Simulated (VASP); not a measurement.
A run of VASP 6.6.1 is set up as follows.

File INCAR:

```
SYSTEM = Al4Cu
ALGO = Fast
EDIFF = 1E-6
ENCUT = 520
GGA = PE
ISIF = 2
ISMEAR = 0
LASPH = .True.
LCHARG = .True.
LELF = .True.
LREAL = .False.
LVHAR = .True.
LWAVE = .False.
NBANDS = 34
NELM = 60
PREC = Accurate
SIGMA = 0.2
```

Contents of KPOINTS:

```
k-points
0
Gamma
  8 4 8
  0 0 0
```

The input POSCAR:

```
Al4Cu
1.0
    0.0000000000     -2.8331526662      0.0000000000
    5.6663053324      0.0000000000      0.0000000000
   -1.4165763331      1.4165763331      9.5563277199
Al Cu
8 2
Direct
    0.5880348408      0.2940174204      0.1760696816
    0.5880348408      0.7940174204      0.1760696816
    0.1960745578      0.0980372789      0.3921491155
    0.1960745578      0.5980372789      0.3921491155
    0.8039254422      0.4019627211      0.6078508845
    0.8039254422      0.9019627211      0.6078508845
    0.4119651592      0.2059825796      0.8239303184
    0.4119651592      0.7059825796      0.8239303184
    1.0000000000      0.5000000000      0.0000000000
    1.0000000000      1.0000000000      1.0000000000
```

Potentials or basis: VASP PAW PBE potentials, release 64 (Al, Cu).

Launch:

```console
$ cat potpaw_PBE.64/Al/POTCAR potpaw_PBE.64/Cu/POTCAR > POTCAR
$ mpirun -np 1 vasp_std > vasp.out
```

**Question.** Predict the largest force.

**Answer.** 0.230 eV/Å.

**Question.** Estimate the band gap on the k mesh.

**Answer.** Zero (bands 23 and 24 overlap by 2.05 eV).

**Question.** Estimate the pressure.

**Answer.** 0.3 GPa.

Forces in eV/Å, atoms in the order of the input:
```
Al   0.000  0.000  0.078
Al   0.000  0.000  0.078
Al   0.000  0.000  0.230
Al   0.000  0.000  0.230
Al   0.000  0.000 -0.230
Al   0.000  0.000 -0.230
Al   0.000  0.000 -0.078
Al   0.000  0.000 -0.078
Cu   0.000  0.000  0.000
Cu   0.000  0.000  0.000
```

The PBE single point behind this (10 atoms in its input) took 14 min of wall time on one MPI rank of Intel Xeon 8259CL. The host was shared, so the time is rough.
